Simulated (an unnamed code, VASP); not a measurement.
# Two plane-wave programs on MoSe3

```
Mo Se
1.0
     4.94545    0.00000    0.00000
     0.00000    4.94545    0.00000
     0.00000    0.00000    4.94545
Mo Se
1 3
Direct
  0.00000 0.00000 0.00000
  0.00000 0.50000 0.00000
  0.00000 0.00000 0.50000
  0.50000 0.00000 0.00000
```

Alike in both runs: functional PBE; k mesh 10 × 10 × 10; occupations gaussian, width 0.1 eV; no spin polarisation.

The unnamed code relaxed the structure, and its values are those at the end. VASP's run is a single point on that final structure, the one shown.

|  | VASP | unnamed code |
| --- | --- | --- |
| version | VASP 6.6.1 | unnamed code |
| potentials or method | VASP PAW PBE potentials, release 64 (Mo_sv, Se) | scalar-relativistic, plane waves, PAW |
| plane-wave cutoff (eV) | 520 | 420 |
| valence electrons in the cell | 32 | 62 |

```tsv
	VASP	unnamed code	unnamed code less VASP
gap on the k mesh at the Fermi level (eV)	none	none	-
pressure (GPa)	0.0	0.0	-0.09
```

A gap of «none» marks a metal or a gap that the smearing closes. VASP's potentials hold 32 valence electrons a cell and the unnamed code's 62, so a difference there can come from the potentials and not from the codes.

Run times:

|  | unnamed code | VASP |
| --- | --- | --- |
| wall time | 12 s | not given |
| run on | 1 thread | 1 core |
| processor | AMD EPYC 9R45 (Zen 5) | Intel Xeon 6975P-C (Granite Rapids) |
| launch command | `dft run input.yaml --threads 1 --pin off --max-ram 2560MiB --backend cpu --events-out ev --progress --plain --runs-dir out` | `mpirun -np 1 vasp_std > vasp.out` |

Each time is that of a single run on a host shared with other jobs, which can slow it. The unnamed code's time covers its whole relaxation, of 3 steps. The unnamed code was a development build. These times show the scale of the cost.
